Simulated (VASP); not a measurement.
# Al (Fm-3m) in VASP: notebook

The runs below take Al through single point, with r2SCAN+rVV10.

All numbers are computed with VASP 6.6.1; they aren't measurements. Logs are shortened: lines on timing, memory, paths and dates and some standing lists are left out, and cuts for length are marked.

## 1. The cell of the first run

The structure is cubic, space group Fm-3m (No. 225). Conventional cell: a = 3.947 Å, b = 3.947 Å, c = 3.947 Å, α = 90.00°, β = 90.00°, γ = 90.00°. Within 3.7 Å of Al (site symmetry m-3m) lie 12 Al at 2.79 Å.

## 2. Single point, r2SCAN+rVV10 (15.37 Å³/atom)

The input, POSCAR:

```
Al
1.0
    0.0000000000      1.9735453875      1.9735453875
    1.9735453875      0.0000000000      1.9735453875
    1.9735453875      1.9735453875      0.0000000000
Al
1
Direct
    0.0000000000      0.0000000000      0.0000000000
```

The input, INCAR.step1:

```
ALGO     = Normal         # electronic algorithm
EDIFF    = 1E-5           # SCF threshold, eV
ENCUT    = 550            # plane-wave cutoff, eV
GGA      = PE             # functional
GGA_COMPAT= F            
ISMEAR   = 0              # smearing method
LASPH    = T              # aspherical terms in the spheres
LCHARG   = F              # write CHGCAR
LREAL    = F              # projectors in reciprocal space
LWAVE    = T              # write WAVECAR
NBANDS   = 8              # bands
NELM     = 120            # most SCF steps
PREC     = Accurate       # precision mode
SIGMA    = 0.1            # smearing width, eV
```

The input, INCAR.step2:

```
ALGO     = Normal         # electronic algorithm
BPARAM   = 11.95        
CPARAM   = 0.0093       
EDIFF    = 1E-6           # SCF threshold, eV
ENCUT    = 550            # plane-wave cutoff, eV
GGA_COMPAT= F            
ISIF     = 2              # what is computed and relaxed
ISMEAR   = 0              # smearing method
ISTART   = 1            
IVDW_NL  = 2            
LASPH    = T              # aspherical terms in the spheres
LCHARG   = F              # write CHGCAR
LMIXTAU  = T            
LREAL    = F              # projectors in reciprocal space
LUSE_VDW = T            
LWAVE    = F              # write WAVECAR
METAGGA  = R2SCAN         # meta-GGA
NBANDS   = 8              # bands
NELM     = 120            # most SCF steps
PREC     = Accurate       # precision mode
SIGMA    = 0.1            # smearing width, eV
```

The input, KPOINTS:

```
k-points
0
Gamma
  18 18 18
```

Potentials or basis: VASP PAW PBE potentials, release 64 (Al).

The run is started by

```bash
> cat potpaw_PBE.64/Al/POTCAR > POTCAR
> cp INCAR.step1 INCAR
> mpirun -np 1 vasp_std > vasp.out
> cp INCAR.step2 INCAR
> mpirun -np 1 vasp_std > vasp.out
```

OUTCAR:

```text
BPARAM = 11.95
   EDIFF = 1E-6
   ENCUT = 550
   ISIF = 2
   ISMEAR = 0
   ISTART = 1
   IVDW_NL = 2
   LASPH = T
   LREAL = F
   METAGGA = R2SCAN
   NELM = 120
   PREC = Accurate

 ion  position               nearest neighbor table
   1  0.000  0.000  0.000-

  LATTYP: Found a face centered cubic cell.
 ALAT       =     3.9470907750

  Lattice vectors:

 A1 = (   0.0000000000,   1.9735453875,   1.9735453875)
 A2 = (   1.9735453875,   0.0000000000,   1.9735453875)
 A3 = (   1.9735453875,   1.9735453875,   0.0000000000)

Analysis of symmetry for initial positions (statically):
=====================================================================
 Subroutine PRICEL returns:
 Original cell was already a primitive cell.

 Routine SETGRP: Setting up the symmetry group for a
 face centered cubic supercell.

 Subroutine GETGRP returns: Found 48 space group operations
 (whereof 48 operations were pure point group operations)
 out of a pool of 48 trial point group operations.

The static configuration has the point symmetry O_h .

Analysis of symmetry for dynamics (positions and initial velocities):
=====================================================================
 Subroutine PRICEL returns:
 Original cell was already a primitive cell.

 Routine SETGRP: Setting up the symmetry group for a
 face centered cubic supercell.

 Subroutine GETGRP returns: Found 48 space group operations
 (whereof 48 operations were pure point group operations)
 out of a pool of 48 trial point group operations.

The dynamic configuration has the point symmetry O_h .

 Subroutine INISYM returns: Found 48 space group operations
 (whereof 48 operations are pure point group operations),
 and found     1 'primitive' translations

----------------------------------------------------------------------------------------

                                     Primitive cell

  volume of cell :      15.3735

  direct lattice vectors                    reciprocal lattice vectors
     0.000000000  1.973545387  1.973545387    -0.253351153  0.253351153  0.253351153
     1.973545387  0.000000000  1.973545387     0.253351153 -0.253351153  0.253351153
     1.973545387  1.973545387  0.000000000     0.253351153  0.253351153 -0.253351153

  length of vectors
     2.791014653  2.791014653  2.791014653     0.438817070  0.438817070  0.438817070

  position of ions in fractional coordinates (direct lattice)
     0.000000000  0.000000000  0.000000000

  ion indices of the primitive-cell ions
   primitive index   ion index
                 1           1

----------------------------------------------------------------------------------------

 KPOINTS: k-points

Automatic generation of k-mesh.
 Grid dimensions read from file:
 generate k-points for:   18   18   18

 Generating k-lattice:

  Cartesian coordinates                     Fractional coordinates (reciprocal lattice)
    -0.014075064  0.014075064  0.014075064     0.055555556  0.000000000  0.000000000
     0.014075064 -0.014075064  0.014075064     0.000000000  0.055555556  0.000000000
     0.014075064  0.014075064 -0.014075064     0.000000000  0.000000000  0.055555556

  Length of vectors
     0.024378726  0.024378726  0.024378726

  Shift w.r.t. Gamma in fractional coordinates (k-lattice)
     0.000000000  0.000000000  0.000000000

 Subroutine IBZKPT returns following result:
 ===========================================

 Found    195 irreducible k-points:

 Following reciprocal coordinates:
            Coordinates               Weight
  0.000000  0.000000  0.000000      1.000000
  0.055556  0.000000  0.000000      8.000000
  0.111111  0.000000  0.000000      8.000000
  0.166667  0.000000  0.000000      8.000000
  0.222222  0.000000  0.000000      8.000000
  0.277778  0.000000  0.000000      8.000000
[... 16 lines left out ...]
 -0.277778  0.055556  0.000000     24.000000
 -0.222222  0.055556  0.000000     24.000000
 [... further k-points ...]
   k-points           NKPTS =    195   k-points in BZ     NKDIM =    195   number of bands    NBANDS=      8
   number of dos      NEDOS =    301   number of ions     NIONS =      1
   total plane-waves  NPLWV =  13824
   dimension x,y,z NGX =    24 NGY =   24 NGZ =   24
   dimension x,y,z NGXF=    48 NGYF=   48 NGZF=   48
   ions per type =               1
   NGX,Y,Z   is equivalent  to a cutoff of  14.30, 14.30, 14.30 a.u.
   NGXF,Y,Z  is equivalent  to a cutoff of  28.59, 28.59, 28.59 a.u.
 SYSTEM =  unknown system
   PREC   = accura    normal or accurate (medium, high low for compatibility)
   ISTART =      1    job   : 0-new  1-cont  2-samecut
   ICHARG =      0    charge: 1-file 2-atom 10-const
   ISPIN  =      1    spin polarized calculation?
   LNONCOLLINEAR =      F non collinear calculations
   LSORBIT =      F    spin-orbit coupling
   LASPH  =      T    aspherical Exc in radial PAW
   ENCUT  =  550.0 eV  40.42 Ry    6.36 a.u.   5.34  5.34  5.34*2*pi/ulx,y,z
   NELM   =    120;   NELMIN=  2; NELMDL=  0     # of ELM steps
   EDIFF  = 0.1E-05   stopping-criterion for ELM
   LREAL  =      F    real-space projection
   EDIFFG = 0.1E-04   stopping-criterion for IOM
   NSW    =      0    number of steps for IOM
   IBRION =     -1    ionic relax: 0-MD 1-quasi-New 2-CG
   NFREE  =      0    steps in history (QN), initial steepest desc. (CG)
   ISIF   =      2    stress and relaxation
   ISYM   =      2    0-nonsym 1-usesym 2-fastsym
   POTIM  = 0.5000    time-step for ionic-motion
   TEBEG  =    0.0;   TEEND  =   0.0 temperature during run
   PSTRESS=    0.0 pullay stress
   NELECT =       3.0000    total number of electrons
   NUPDOWN=      -1.0000    fix difference up-down
   EMIN   =  10.00;   EMAX   =-10.00  energy-range for DOS
   EFERMI =   0.00;   METHOD = LEGACY
   ISMEAR =     0;   SIGMA  =   0.10  broadening in eV -4-tet -1-fermi 0-gaus
   EFERMI_NEDOS =   21; number of points for ismear=-14 and -15
   IALGO  =     38    algorithm
   IMIX   =      4    mixing-type and parameters
     AMIX     =   0.40;   BMIX     =  1.00
     AMIX_MAG =   1.60;   BMIX_MAG =  1.00
  volume/ion in A,a.u.               =      15.37       103.75
  Fermi-wavevector in a.u.,A,eV,Ry     =   0.949565  1.794418 12.268021  0.901674
  Thomas-Fermi vector in A             =   2.077860
   LORBIT       =      0    0 simple, 1 ext, 2 COOP (PROOUT), +10 PAW based schemes
   METAGGA = R2SCAN    functional components
   LHFCALC =     F    Hartree Fock is set to
   AEXX    =    0.0000 exact exchange contribution
   IVDW_NL    =     2    kernel type
   BPARAM     =11.9500
   IVDW    =     0    specifies the selected vdW correction
   LEPSILON=     F    determine dielectric tensor
   LRPA    =     F    only Hartree local field effects (RPA)
 non-spin polarized calculation
 Gauss-broadening in eV      SIGMA  =   0.10
  energy-cutoff  :      550.00
  volume of cell :       15.37
 maximum number of plane-waves:       465
 NGX is ok and might be reduce to    24

 number of electron       3.0000000 magnetization

 Free energy of the ion-electron system (eV)
  ---------------------------------------------------
  ext. energy  EPLUGINS =         0.00000000
  ---------------------------------------------------
  free energy    TOTEN  =        -6.66767651 eV

  energy without entropy =       -6.66540700  energy(sigma->0) =       -6.66654175

 E-fermi :   8.7691     XC(G=0): -11.1778

 val. band max:        8.7380990342   @ k =   0.5000   0.4444   0.0556
 cond. band min:       8.8088644195   @ k =  -0.3333   0.4444   0.1111
 fundamental gap:      0.0707653853
 Fermi energy:         8.7690668271

 k-point     1 :       0.0000    0.0000    0.0000
  band No.  band energies     occupation
      1      -3.5843      2.00000
      2      22.4944      0.00000
      3      22.4944      0.00000
      4      22.4944      0.00000
      5      24.9832      0.00000
      6      24.9832      0.00000
      7      24.9832      0.00000
      8      26.6514      0.00000

 k-point     2 :       0.0556    0.0000    0.0000
  band No.  band energies     occupation
      1      -3.4909      2.00000
      2      20.9737      0.00000
      3      22.2596      0.00000
      4      22.2596      0.00000
      5      25.3686      0.00000
      6      25.3686      0.00000
      7      25.3768      0.00000
      8      27.7081      0.00000

 k-point     3 :       0.1111    0.0000    0.0000
  band No.  band energies     occupation
      1      -3.2113      2.00000
      2      18.5591      0.00000
      3      21.8017      0.00000
      4      21.8017      0.00000
      5      25.3058      0.00000
      6      26.2624      0.00000
      7      26.2624      0.00000
      8      28.4792      0.00000

 k-point     4 :       0.1667    0.0000    0.0000
  band No.  band energies     occupation
      1      -2.7466      2.00000
      2      16.1010      0.00000
      3      21.3653      0.00000
      4      21.3653      0.00000
      5      25.0676      0.00000
      6      26.8877      0.00000
      7      26.8877      0.00000
      8      27.7603      0.00000

 k-point     5 :       0.2222    0.0000    0.0000
  band No.  band energies     occupation
      1      -2.0987      2.00000
      2      13.7202      0.00000
      3      21.0322      0.00000
      4      21.0322      0.00000
      5      24.8406      0.00000
      6      25.8046      0.00000
      7      25.8046      0.00000
      8      28.9965      0.00000
[... 177 lines left out ...]
 k-point    22 :      -0.3333    0.0556    0.0000
  band No.  band energies     occupation
      1       0.1891      2.00000
      2       8.7183      1.52757
      3      18.9224      0.00000
      4      21.8911      0.00000
      5      22.4181      0.00000
      6      23.7959      0.00000
      7      25.4737      0.00000
      8      28.6838      0.00000

 k-point    23 :      -0.2778    0.0556    0.0000
  band No.  band energies     occupation
      1      -0.8734      2.00000
      2      10.7969      0.00000
      3      18.9474      0.00000
      4      22.0901      0.00000
      5      23.1765      0.00000
      6      24.7192      0.00000
      7      25.4618      0.00000
      8      29.5537      0.00000

 k-point    24 :      -0.2222    0.0556    0.0000
  band No.  band energies     occupation
      1      -1.7607      2.00000
      2      13.0104      0.00000
      3      19.1274      0.00000
      4      22.2440      0.00000
      5      24.2581      0.00000
      6      25.3920      0.00000
      7      25.9553      0.00000
      8      28.3454      0.00000

 [... further k-points ...]
[... 5 lines left out ...]
  --------------------------------------------------------------------------------------
  -------------------------------------------------------------------------------------
  Total        0.2622571      0.2622571      0.2622571     -0.0000000     -0.0000000     -0.0000000
  in kB       27.3316921     27.3316921     27.3316921     -0.0000000     -0.0000000     -0.0000000
  external PRESSURE =      27.3316921 kB  Pullay stress =       0.0000000 kB

 VOLUME and BASIS-vectors are now :
 -----------------------------------------------------------------------------
  energy-cutoff  :      550.00
  volume of cell :       15.37
      direct lattice vectors                 reciprocal lattice vectors
     0.000000000  1.973545387  1.973545387    -0.253351153  0.253351153  0.253351153
     1.973545387  0.000000000  1.973545387     0.253351153 -0.253351153  0.253351153
     1.973545387  1.973545387  0.000000000     0.253351153  0.253351153 -0.253351153

 POSITION                                       TOTAL-FORCE (eV/Angst)
 -----------------------------------------------------------------------------------
      0.00000      0.00000      0.00000         0.000000      0.000000      0.000000
 -----------------------------------------------------------------------------------
    total drift:                                0.000000     -0.000000     -0.000000

  FREE ENERGIE OF THE ION-ELECTRON SYSTEM (eV)
  ---------------------------------------------------
  free  energy   TOTEN  =        -6.6676765094 eV

  energy  without entropy=       -6.6654069988  energy(sigma->0) =       -6.66654175
```

It took 96 s on 1 thread of Intel Xeon 8481C, shared host; peak memory 0.22 GiB.

What came out:

* Free energy: -6.6677 eV
* Pressure: 2.7 GPa
* Band gap on the k mesh: zero (an odd number of electrons rules out a gap without spin polarisation)

Caveat: the PAW data sets were made with another functional, which shifts forces and pressure a little.

(Continued in part 2 of 2.)

The gap in the log of VASP goes by the Fermi energy; the results here count the filled bands.